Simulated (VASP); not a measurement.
Set up this calculation in VASP 6.6.1, as the native input.

| Quantity | Value |
| --- | --- |
| Task | single point |
| Functional | PBEsol |
| Dispersion | D3(BJ) |
| Potentials or basis | VASP PAW PBE potentials, release 64 (Rb_sv, Cl) |
| Cutoff | 500 eV |
| k mesh | 7 × 7 × 7 |
| Occupations | fermi-dirac, width 0.05 eV |
| Spin | no spin polarisation |
| Dipole correction | no |
| Further INCAR settings | ALGO = Normal; EDIFF = 1e-06; NBANDS = 15 |

The structure of RbCl lies in POSCAR:

```
RbCl
1.0
    0.0000000000      3.3170838881      3.3170838881
    3.3170838881      0.0000000000      3.3170838881
    3.3170838881      3.3170838881      0.0000000000
Rb Cl
1 1
Direct
    0.0000000000      0.0000000000      0.0000000000
    0.5000000000      0.5000000000      0.5000000000
```

This cell differs from its parent crystal: volume scaled by 1.04.

These files were run (other wordings do the same):

INCAR

```
PREC = Accurate
ENCUT = 500
EDIFF = 1E-6
ISMEAR = -1
SIGMA = 0.05
LREAL = F
LASPH = T
NELM = 120
ALGO = Normal
ISIF = 2
LWAVE = F
LCHARG = F
GGA = PS
IVDW = 12
NBANDS = 15
GGA_COMPAT = F
```

KPOINTS

```
Automatic mesh
0
Gamma
  7 7 7
```

Potentials or basis: VASP PAW PBE potentials, release 64 (Rb_sv, Cl).

The run is started by

```bash
$ cat potpaw_PBE.64/Rb_sv/POTCAR potpaw_PBE.64/Cl/POTCAR > POTCAR
$ mpirun -np 1 vasp_std > vasp.out
```

Results of the run:

- Pressure: -1.5 GPa
- Band gap on the k mesh: 4.78 eV, direct
- Dispersion energy per atom: -0.184 eV

Caveat: the PAW data sets were made with another functional, which shifts forces and pressure a little.

Wall time 57 s on 1 thread of AMD EPYC 7R13, on a shared host, peak memory 0.18 GiB.
